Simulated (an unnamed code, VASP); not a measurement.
## Two plane-wave programs on Ba

```
Ba
1.0
    -2.37894    2.37894    2.37894
     2.37894   -2.37894    2.37894
     2.37894    2.37894   -2.37894
Ba
1
Direct
  0.00000 0.00000 0.00000
```

Alike in both runs: task single point; functional LDA; k mesh 3 × 3 × 3; occupations fermi-dirac, width 0.1 eV; no spin polarisation.

|  | VASP | unnamed code |
| --- | --- | --- |
| version | VASP 6.6.1 | unnamed code |
| potentials or method | VASP PAW LDA potentials, release 64 (Ba_sv), cutoff 520 eV | plane waves (420 eV) with PAW, scalar-relativistic |
| valence electrons in the cell | 10 | 10 |

The unnamed code gave:

- pressure (GPa): -1.3

Question: Estimate VASP's values.

Answer: Pressure (GPa): -1.1.

LDA's correlation is that of Perdew and Zunger in VASP and of Perdew and Wang (1992) in the unnamed code.

The k mesh is coarse, so the values compare programs but aren't converged. Neither program's run includes spin-orbit coupling.

Run times:

- unnamed code: 0.33 s of wall time on 2 threads of an Arm Neoverse V1, started by `dft run input.yaml --threads 2 --pin off --max-ram 5120MiB --backend cpu --events-out ev --progress --plain --runs-dir out`.

Each run was timed once on a host shared with other jobs, which can slow it. A run may also have computed things that aren't shown. The unnamed code was a development build.
